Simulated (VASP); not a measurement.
# Ga4Sb3As (P3m1) in VASP: single point with PBE

Aim: the single point of Ga4Sb3As with PBE.

Program: VASP 6.6.1. These are calculated values, not measurements. Logs are shortened: lines on timing, memory, paths and dates and some standing lists are left out, and cuts for length are marked.

**1. The cell of the first run**

Symmetry: P3m1, No. 156, trigonal system. The conventional cell has a = 4.249 Å, b = 4.249 Å, c = 13.987 Å, α = 90.00°, β = 90.00°, γ = 120.00°. As (site symmetry 3m) has 4 Ga at 2.47 to 2.56 Å within 3.3 Å. Sb (site symmetry 3m) has 4 Ga at 2.63 to 2.66 Å within 3.5 Å. Within 3.5 Å of Sb (site symmetry 3m) lie 4 Ga at 2.63 to 2.65 Å. Sb (site symmetry 3m) has 4 Ga at 2.62 to 2.67 Å within 3.5 Å. Ga (site symmetry 3m) has 1 As at 2.47 Å and 3 Sb at 2.63 Å within 3.3 Å. Ga (site symmetry 3m) has 4 Sb at 2.62 to 2.66 Å within 3.5 Å. Within 3.5 Å of Ga (site symmetry 3m) lie 4 Sb at 2.63 to 2.65 Å. Ga (site symmetry 3m) has 3 As at 2.56 Å and 1 Sb at 2.67 Å within 3.4 Å.

**2. Single point, PBE**

File INCAR:

```
SYSTEM = Ga4Sb3As
PREC = Accurate ; ENCUT = 520
EDIFF = 1E-7 ; ISMEAR = -1
SIGMA = 0.02 ; LREAL = .FALSE.
LASPH = .TRUE. ; NELM = 80
ALGO = Normal ; ISIF = 2
LWAVE = .FALSE. ; LCHARG = .FALSE.
GGA = PE ; NBANDS = 46
```

File KPOINTS:

```
regular mesh
0
G
  12 12 2
  0 0 0
```

File POSCAR:

```
Ga4Sb3As
1.0
    4.2488311712      0.0000000000      0.0000000000
   -2.1244155856      3.6795957307      0.0000000000
    0.0000000000      0.0000000000     13.9869289152
As Sb Ga
1 3 4
Direct
    0.6666666667      0.3333333333     -0.0001440146
    0.6666666667      0.3333333333      0.4995880809
    0.3333333333      0.6666666667      0.7559249690
    0.3333333333      0.6666666667      0.2431665283
    0.6666666667      0.3333333333      0.8232449165
    0.6666666667      0.3333333333      0.3096943682
    0.3333333333      0.6666666667      0.5664492432
    0.3333333333      0.6666666667      0.0520759084
```

Potentials or basis: VASP PAW PBE potentials, release 64 (As, Sb, Ga_d).

Started as:

```bash
cat potpaw_PBE.64/As/POTCAR potpaw_PBE.64/Sb/POTCAR potpaw_PBE.64/Ga_d/POTCAR > POTCAR
mpirun -np 1 vasp_std > vasp.out
```

OUTCAR:

```text
SYSTEM = Ga4Sb3As
   PREC = Accurate
   ENCUT = 520
   EDIFF = 1E-7
   ISMEAR = -1
   LREAL = .FALSE.
   LASPH = .TRUE.
   NELM = 80
   ISIF = 2
   GGA = PE

 ion  position               nearest neighbor table
   1  0.667  0.333  1.000-   5 2.47   8 2.56   8 2.56   8 2.56
   2  0.667  0.333  0.500-   7 2.63   7 2.63   7 2.63   6 2.66
   3  0.333  0.667  0.756-   5 2.63   5 2.63   5 2.63   7 2.65
   4  0.333  0.667  0.243-   6 2.62   6 2.62   6 2.62   8 2.67
   5  0.667  0.333  0.823-   1 2.47   3 2.63   3 2.63   3 2.63
   6  0.667  0.333  0.310-   4 2.62   4 2.62   4 2.62   2 2.66
   7  0.333  0.667  0.566-   2 2.63   2 2.63   2 2.63   3 2.65
   8  0.333  0.667  0.052-   1 2.56   1 2.56   1 2.56   4 2.67

  LATTYP: Found a hexagonal cell.
 ALAT       =     4.2488311712
 C/A-ratio  =     3.2919474443

  Lattice vectors:

 A1 = (   4.2488311712,   0.0000000000,   0.0000000000)
 A2 = (  -2.1244155856,   3.6795957307,   0.0000000000)
 A3 = (   0.0000000000,   0.0000000000,  13.9869289152)

Analysis of symmetry for initial positions (statically):
=====================================================================
 Subroutine PRICEL returns:
 Original cell was already a primitive cell.

 Routine SETGRP: Setting up the symmetry group for a
 hexagonal supercell.

 Subroutine GETGRP returns: Found  6 space group operations
 (whereof  6 operations were pure point group operations)
 out of a pool of 24 trial point group operations.

The static configuration has the point symmetry C_3v.

Analysis of symmetry for dynamics (positions and initial velocities):
=====================================================================
 Subroutine PRICEL returns:
 Original cell was already a primitive cell.

 Routine SETGRP: Setting up the symmetry group for a
 hexagonal supercell.

 Subroutine GETGRP returns: Found  6 space group operations
 (whereof  6 operations were pure point group operations)
 out of a pool of 24 trial point group operations.

The dynamic configuration has the point symmetry C_3v.

 Subroutine INISYM returns: Found  6 space group operations
 (whereof  6 operations are pure point group operations),
 and found     1 'primitive' translations

----------------------------------------------------------------------------------------

                                     Primitive cell

  volume of cell :     218.6714

  direct lattice vectors                    reciprocal lattice vectors
     4.248831171  0.000000000  0.000000000     0.235358846  0.135884493  0.000000000
    -2.124415586  3.679595731  0.000000000     0.000000000  0.271768986  0.000000000
     0.000000000  0.000000000 13.986928915     0.000000000  0.000000000  0.071495323

  length of vectors
     4.248831171  4.248831171 13.986928915     0.271768986  0.271768986  0.071495323

  position of ions in fractional coordinates (direct lattice)
     0.666666667  0.333333333  0.999855985
     0.666666667  0.333333333  0.499588081
     0.333333333  0.666666667  0.755924969
     0.333333333  0.666666667  0.243166528
     0.666666667  0.333333333  0.823244917
     0.666666667  0.333333333  0.309694368
     0.333333333  0.666666667  0.566449243
     0.333333333  0.666666667  0.052075908

  ion indices of the primitive-cell ions
   primitive index   ion index
                 1           1
                 2           2
                 3           3
                 4           4
                 5           5
                 6           6
                 7           7
                 8           8

----------------------------------------------------------------------------------------

 KPOINTS: regular mesh

Automatic generation of k-mesh.
 Grid dimensions read from file:
 generate k-points for:   12   12    2

 Generating k-lattice:

  Cartesian coordinates                     Fractional coordinates (reciprocal lattice)
     0.019613237  0.011323708  0.000000000     0.083333333  0.000000000  0.000000000
     0.000000000  0.022647415  0.000000000     0.000000000  0.083333333  0.000000000
     0.000000000  0.000000000  0.035747661     0.000000000  0.000000000  0.500000000

  Length of vectors
     0.022647415  0.022647415  0.035747661

  Shift w.r.t. Gamma in fractional coordinates (k-lattice)
     0.000000000  0.000000000  0.000000000

 Subroutine IBZKPT returns following result:
 ===========================================

 Found     38 irreducible k-points:

 Following reciprocal coordinates:
            Coordinates               Weight
  0.000000  0.000000  0.000000      1.000000
  0.083333  0.000000  0.000000      6.000000
  0.166667  0.000000  0.000000      6.000000
  0.250000  0.000000  0.000000      6.000000
  0.333333  0.000000  0.000000      6.000000
  0.416667  0.000000  0.000000      6.000000
[... 16 lines left out ...]
  0.250000  0.000000  0.500000      6.000000
  0.333333  0.000000  0.500000      6.000000
 [... further k-points ...]
   k-points           NKPTS =     38   k-points in BZ     NKDIM =     38   number of bands    NBANDS=     46
   number of dos      NEDOS =    301   number of ions     NIONS =      8
   total plane-waves  NPLWV = 110592
   dimension x,y,z NGX =    32 NGY =   32 NGZ =  108
   dimension x,y,z NGXF=    64 NGYF=   64 NGZF=  216
   ions per type =               1   3   4
   NGX,Y,Z   is equivalent  to a cutoff of  12.52, 12.52, 12.84 a.u.
   NGXF,Y,Z  is equivalent  to a cutoff of  25.04, 25.04, 25.67 a.u.
 SYSTEM =  Ga4Sb3As
   PREC   = accura    normal or accurate (medium, high low for compatibility)
   ISTART =      0    job   : 0-new  1-cont  2-samecut
   ICHARG =      2    charge: 1-file 2-atom 10-const
   ISPIN  =      1    spin polarized calculation?
   LNONCOLLINEAR =      F non collinear calculations
   LSORBIT =      F    spin-orbit coupling
   LASPH  =      T    aspherical Exc in radial PAW
   ENCUT  =  520.0 eV  38.22 Ry    6.18 a.u.   7.90  7.90 26.01*2*pi/ulx,y,z
   NELM   =     80;   NELMIN=  2; NELMDL= -5     # of ELM steps
   EDIFF  = 0.1E-06   stopping-criterion for ELM
   LREAL  =      F    real-space projection
   EDIFFG = 0.1E-05   stopping-criterion for IOM
   NSW    =      0    number of steps for IOM
   IBRION =     -1    ionic relax: 0-MD 1-quasi-New 2-CG
   NFREE  =      0    steps in history (QN), initial steepest desc. (CG)
   ISIF   =      2    stress and relaxation
   ISYM   =      2    0-nonsym 1-usesym 2-fastsym
   POTIM  = 0.5000    time-step for ionic-motion
   TEBEG  =    0.0;   TEEND  =   0.0 temperature during run
   PSTRESS=    0.0 pullay stress
   NELECT =      72.0000    total number of electrons
   NUPDOWN=      -1.0000    fix difference up-down
   EMIN   =  10.00;   EMAX   =-10.00  energy-range for DOS
   EFERMI =   0.00;   METHOD = LEGACY
   ISMEAR =    -1;   SIGMA  =   0.02  broadening in eV -4-tet -1-fermi 0-gaus
   EFERMI_NEDOS =   21; number of points for ismear=-14 and -15
   IALGO  =     38    algorithm
   IMIX   =      4    mixing-type and parameters
     AMIX     =   0.40;   BMIX     =  1.00
     AMIX_MAG =   1.60;   BMIX_MAG =  1.00
  volume/ion in A,a.u.               =      27.33       184.46
  Fermi-wavevector in a.u.,A,eV,Ry     =   1.130460  2.136259 17.387412  1.277939
  Thomas-Fermi vector in A             =   2.267156
   LORBIT       =      0    0 simple, 1 ext, 2 COOP (PROOUT), +10 PAW based schemes
   GGA     = PE    functional components
   LHFCALC =     F    Hartree Fock is set to
   AEXX    =    0.0000 exact exchange contribution
   IVDW    =     0    specifies the selected vdW correction
   LEPSILON=     F    determine dielectric tensor
   LRPA    =     F    only Hartree local field effects (RPA)
 non-spin polarized calculation
  energy-cutoff  :      520.00
  volume of cell :      218.67
 maximum number of plane-waves:      5916
 NGX is ok and might be reduce to    32
   NGX = 15   NGY = 15   NGZ = 53

 number of electron      72.0000010 magnetization

 Free energy of the ion-electron system (eV)
  ---------------------------------------------------
  ext. energy  EPLUGINS =         0.00000000
  ---------------------------------------------------
  free energy    TOTEN  =       -30.04796209 eV

  energy without entropy =      -30.04773449  energy(sigma->0) =      -30.04784829

 E-fermi :   4.7727     XC(G=0):  -9.1591

 val. band max:        4.7023719957   @ k =   0.0833   0.0000   0.0000
 cond. band min:       4.8200388854   @ k =   0.0000   0.0000   0.0000
 fundamental gap:      0.1176668897
 Fermi energy:         4.7726721406

 k-point     1 :       0.0000    0.0000    0.0000
  band No.  band energies     occupation
      1     -10.6076      2.00000
      2     -10.5731      2.00000
      3     -10.5731      2.00000
      4     -10.5321      2.00000
      5     -10.5321      2.00000
      6     -10.3642      2.00000
[... 38 lines left out ...]
     45       8.2163      0.00000
     46       8.3102      0.00000

 k-point     2 :       0.0833    0.0000    0.0000
  band No.  band energies     occupation
      1     -10.6079      2.00000
      2     -10.5742      2.00000
      3     -10.5720      2.00000
      4     -10.5326      2.00000
      5     -10.5320      2.00000
      6     -10.3655      2.00000
[... 38 lines left out ...]
     45       8.1841      0.00000
     46       8.4361      0.00000

 k-point     3 :       0.1667    0.0000    0.0000
  band No.  band energies     occupation
      1     -10.6095      2.00000
      2     -10.5763      2.00000
      3     -10.5691      2.00000
      4     -10.5339      2.00000
      5     -10.5315      2.00000
      6     -10.3691      2.00000
[... 38 lines left out ...]
     45       8.4610      0.00000
     46       9.0008      0.00000

 k-point     4 :       0.2500    0.0000    0.0000
  band No.  band energies     occupation
      1     -10.6132      2.00000
      2     -10.5776      2.00000
      3     -10.5655      2.00000
      4     -10.5355      2.00000
      5     -10.5306      2.00000
      6     -10.3740      2.00000
[... 920 lines left out ...]
     45       8.3906      0.00000
     46       8.6297      0.00000

 k-point    23 :       0.2500    0.0000    0.5000
  band No.  band energies     occupation
      1     -10.6132      2.00000
      2     -10.5776      2.00000
      3     -10.5655      2.00000
      4     -10.5355      2.00000
      5     -10.5306      2.00000
      6     -10.3741      2.00000
[... 38 lines left out ...]
     45       8.8492      0.00000
     46       9.4026      0.00000

 k-point    24 :       0.3333    0.0000    0.5000
  band No.  band energies     occupation
      1     -10.6183      2.00000
      2     -10.5776      2.00000
      3     -10.5622      2.00000
      4     -10.5370      2.00000
      5     -10.5292      2.00000
      6     -10.3789      2.00000
[... 38 lines left out ...]
     45       9.0954      0.00000
     46       9.2227      0.00000

 [... further k-points ...]

------------------------ aborting loop because EDIFF is reached ----------------------------------------

  FORCE on cell =-STRESS in cart. coord.  units (eV):
  Direction    XX          YY          ZZ          XY          YZ          ZX
  --------------------------------------------------------------------------------------
  -------------------------------------------------------------------------------------
  Total        2.7739765      2.7739765      3.0410363     -0.0000000      0.0000000      0.0000000
  in kB       20.3245719     20.3245719     22.2812854     -0.0000000      0.0000000      0.0000000
  external PRESSURE =      20.9768098 kB  Pullay stress =       0.0000000 kB

 VOLUME and BASIS-vectors are now :
 -----------------------------------------------------------------------------
  energy-cutoff  :      520.00
  volume of cell :      218.67
      direct lattice vectors                 reciprocal lattice vectors
     4.248831171  0.000000000  0.000000000     0.235358846  0.135884493  0.000000000
    -2.124415586  3.679595731  0.000000000     0.000000000  0.271768986  0.000000000
     0.000000000  0.000000000 13.986928915     0.000000000  0.000000000  0.071495323

 POSITION                                       TOTAL-FORCE (eV/Angst)
 -----------------------------------------------------------------------------------
      2.12442      1.22653     13.98491         0.000000     -0.000000      0.033169
      2.12442      1.22653      6.98770         0.000000     -0.000000     -0.001115
     -0.00000      2.45306     10.57307         0.000000     -0.000000      0.001526
     -0.00000      2.45306      3.40115         0.000000     -0.000000     -0.022901
      2.12442      1.22653     11.51467         0.000000     -0.000000     -0.060634
      2.12442      1.22653      4.33167        -0.000000     -0.000000      0.013985
     -0.00000      2.45306      7.92289        -0.000000      0.000000     -0.011183
     -0.00000      2.45306      0.72838         0.000000     -0.000000      0.047152
 -----------------------------------------------------------------------------------
    total drift:                               -0.000000     -0.000001     -0.000929

  FREE ENERGIE OF THE ION-ELECTRON SYSTEM (eV)
  ---------------------------------------------------
  free  energy   TOTEN  =       -30.0479620907 eV

  energy  without entropy=      -30.0477344922  energy(sigma->0) =      -30.04784829
```

Wall time 6.8 min (1 thread of Intel Xeon Platinum 8259CL at 2.50GHz (Skylake/Cascade Lake), shared host); peak memory 0.53 GiB.

Results:

```yaml
Free_energy: -30.0480 eV
Pressure: 2.1 GPa
Largest_force: 0.061 eV/Å
Band_gap_on_the_k_mesh: zero (bands 36 and 37 overlap by 0.14 eV)
```

Forces on the atoms (eV/Å):
```
As   0.000  0.000  0.033
Sb   0.000  0.000 -0.001
Sb   0.000  0.000  0.002
Sb   0.000  0.000 -0.023
Ga   0.000  0.000 -0.061
Ga   0.000  0.000  0.014
Ga   0.000  0.000 -0.011
Ga   0.000  0.000  0.047
```

Levels at points of the mesh, in eV from the Fermi level:
| k point | band 33 | band 34 | band 35 | band 36 | band 37 | band 38 | band 39 | band 40 |
| --- | --- | --- | --- | --- | --- | --- | --- | --- |
| (0.00, 0.00, 0.00) | -0.57 | -0.57 | -0.33 | 0.05 | 0.05 | 0.45 | 0.90 | 1.18 |
| (0.50, 0.00, 0.00) | -2.21 | -2.17 | -1.97 | -1.25 | 0.55 | 0.83 | 0.90 | 1.67 |
| (0.00, 0.00, 0.50) | -0.35 | -0.35 | -0.27 | -0.09 | -0.09 | 0.68 | 1.22 | 1.57 |
| (0.50, 0.00, 0.50) | -2.10 | -1.93 | -1.64 | -1.44 | 0.55 | 0.87 | 0.99 | 1.08 |

Caveat: semilocal functionals underestimate gaps, and a narrow one can read as zero; spin-orbit coupling is left out, which moves the levels of the heavy elements.

The gap in the log of VASP goes by the Fermi energy; the results here count the filled bands.